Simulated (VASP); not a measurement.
The system is MgSe.

```
CELL_PARAMETERS angstrom
0.00000 2.73628 2.73628
2.73628 0.00000 2.73628
2.73628 2.73628 0.00000
ATOMIC_POSITIONS crystal
Mg 0.00000 0.00000 0.00000
Se 0.50000 0.50000 0.50000
```

Base run:

- Program: VASP 6.6.1
- Functional: PBE
- Potentials or basis: VASP PAW PBE potentials, release 64 (Mg, Se)
- Cutoff: 600 eV
- k mesh: 8 × 8 × 8
- Occupations: fermi-dirac, width 0.02 eV
- Spin: no spin polarisation

Its results: band gap on the k mesh 1.78 eV (least direct gap 2.52 eV); pressure 1.1 GPa.

**Question.** The run is repeated on the same cell with these changes: k mesh from 8 × 8 × 8 to 4 × 4 × 4; occupations from fermi-dirac, width 0.02 eV to gaussian, width 0.01 eV. What comes out?

**Answer.** Band gap on the k mesh 1.75 eV (least direct gap 2.50 eV); pressure 1.5 GPa.

Caveats: some runs use coarse meshes.

A k mesh can miss the band edges.

Cost: of two timed runs behind this (PBE single point; inputs of 2 atoms), the shorter took 13 s of wall time and the longer 25 s, on one MPI rank of Intel Xeon 8259CL. Launch command: `mpirun -np 1 vasp_std > vasp.out`. The hosts were shared, so the times are rough.
